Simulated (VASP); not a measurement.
A run of VASP 6.6.1:

Contents of POSCAR:

```
TePb
1.0
    0.0000000000      3.2024801118      3.2024801118
    3.2024801118      0.0000000000      3.2024801118
    3.2024801118      3.2024801118      0.0000000000
Pb Te
1 1
Direct
    0.0000000000      0.0000000000      0.0000000000
    0.5000000000      0.5000000000      0.5000000000
```

Contents of INCAR.step1:

```
  PREC = Accurate
  ENCUT = 520
  EDIFF = 1E-5
  ISMEAR = 0
  SIGMA = 0.01
  LREAL = F
  LASPH = T
  NELM = 80
  ALGO = Normal
  ISIF = 2
  LWAVE = T
  LCHARG = F
  GGA = PE
  NBANDS = 17
```

Contents of INCAR.step2:

```
  PREC = Accurate
  ENCUT = 520
  EDIFF = 1E-6
  ISMEAR = 0
  SIGMA = 0.01
  LREAL = F
  LASPH = T
  NELM = 80
  ALGO = Normal
  ISIF = 2
  LWAVE = F
  LCHARG = F
  GGA = PE
  LHFCALC = T
  HFSCREEN = 0.2079
  PRECFOCK = Normal
  ISTART = 1
  NBANDS = 17
```

File KPOINTS:

```
regular mesh
0
Gamma
  6 6 6
```

Potentials or basis: VASP PAW PBE potentials, release 64 (Pb_d, Te).

The run is started by

```console
$ cat potpaw_PBE.64/Pb_d/POTCAR potpaw_PBE.64/Te/POTCAR > POTCAR
$ cp INCAR.step1 INCAR
$ mpirun -np 1 vasp_std > vasp.out
$ cp INCAR.step2 INCAR
$ mpirun -np 1 vasp_std > vasp.out
```

Hardware: 1 thread of Oxide Virtual Turin-like Processor, on a shared host.

Task: Estimate the wall time of this run.

Result: It took 2.2 h on 1 thread of Oxide Virtual Turin-like Processor (shared host), peak memory 0.32 GiB. Counts: k points 16.
